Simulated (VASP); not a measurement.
Here is a VASP 6.6.1 calculation.

Contents of INCAR:

```
  PREC = Accurate
  ENCUT = 520
  EDIFF = 1E-6
  ISMEAR = 0
  SIGMA = 0.1
  LREAL = False
  LASPH = True
  NELM = 120
  ALGO = Normal
  ISIF = 2
  LWAVE = False
  LCHARG = False
  LDIPOL = True
  IDIPOL = 3
  DIPOL = 0.5 0.5 0.500
  GGA = PE
  IVDW = 12
  NBANDS = 11
  GGA_COMPAT = False
  NELMDL = -8
```

File KPOINTS:

```
Automatic mesh
0
Gamma
  6 6 1
```

The input POSCAR:

```
MgO
1.0
    3.5129064889      0.0000000000      0.0000000000
   -1.7564532445      3.0422662605      0.0000000000
    0.0000000000      0.0000000000     28.0000000000
Mg O
1 1
Direct
    0.3333333333      0.6666666667      0.5073928571
    0.6666666667      0.3333333333      0.4926071429
```

Potentials or basis: VASP PAW PBE potentials, release 64 (Mg, O).

Command:

```bash
$ cat potpaw_PBE.64/Mg/POTCAR potpaw_PBE.64/O/POTCAR > POTCAR
$ mpirun -np 1 vasp_std > vasp.out
```

Q: Estimate the largest force.

A: 2.154 eV/Å.

Q: What does it give for the dispersion energy per atom?

A: -0.070 eV.

Forces on the atoms (eV/Å):
```
Mg   0.000  0.000 -2.154
O    0.000  0.000  2.154
```

Cost: the PBE+D3(BJ) single point behind this (2 atoms in its input) took 57 s on one MPI rank of Intel Xeon 8481C. The host was shared with other jobs.
